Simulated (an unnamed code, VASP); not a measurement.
## Al5Ga3N8: VASP beside the unnamed code

```xyz
16
Lattice="-0.0014 -0.0008 -5.0689 3.1369 5.4344 0.0018 3.1379 -5.4350 0.0000" Properties=species:S:1:pos:R:3 pbc="T T T"
Ga    1.5578   -0.9029    0.0062
Ga    3.1349   -3.6344    0.0062
Ga    3.1448   -1.8077   -2.5290
Al    3.1398    1.8127    0.0014
Al    4.7168   -0.9001    0.0030
Al    1.5782    0.9112   -2.5342
Al    4.6953    0.9021   -2.5341
Al    3.1289    3.6153   -2.5341
N     1.5345   -0.8887   -3.1094
N     3.1355   -3.6618   -3.1094
N     3.1387    1.8121   -3.1552
N     4.7420   -0.8855   -3.1649
N     3.1681   -1.7942   -0.5811
N     1.6028    0.9254   -0.6378
N     4.6699    0.8867   -0.6274
N     3.1029    3.6009   -0.6274
```

Alike in both runs: functional PBEsol; k mesh 6 × 4 × 4; occupations gaussian, width 0.02 eV; no spin polarisation.

The unnamed code relaxed the structure, and its values are those at the end. VASP's run is a single point on that final structure, the one shown.

|  | VASP | unnamed code |
| --- | --- | --- |
| version | VASP 6.6.1 | unnamed code |
| potentials or method | VASP PAW PBE potentials, release 64 (Ga_d, Al, N) | scalar-relativistic, plane waves, PAW |
| plane-wave cutoff (eV) | 600 | 420 |
| valence electrons in the cell | 94 | 94 |

```csv
,VASP,unnamed code,unnamed code less VASP
gap on the k mesh at the Fermi level (eV),3.21,3.19,-0.017
least direct gap on the mesh (eV),3.21,3.19,-0.017
pressure (GPa),-0.3,0.0,+0.25
rms of the force components (eV/Å),0.004,0.001,-0.0035
```

VASP's potentials were made for PBE, not for PBEsol.

How long it took:

|  | VASP | unnamed code |
| --- | --- | --- |
| wall time | not given | 73 s |
| run on | 1 core | 4 threads |
| processor | virtual AMD Turin | Arm Neoverse N1 |
| launch command | `mpirun -np 1 vasp_std > vasp.out` | `dft run input.yaml --threads 4 --pin off --max-ram 10240MiB --backend cpu --events-out ev --progress --plain --runs-dir out` |

Each time is that of a single run on a shared host, so it is rough. The unnamed code's time covers its whole relaxation, of 4 steps. The unnamed code was a development build.
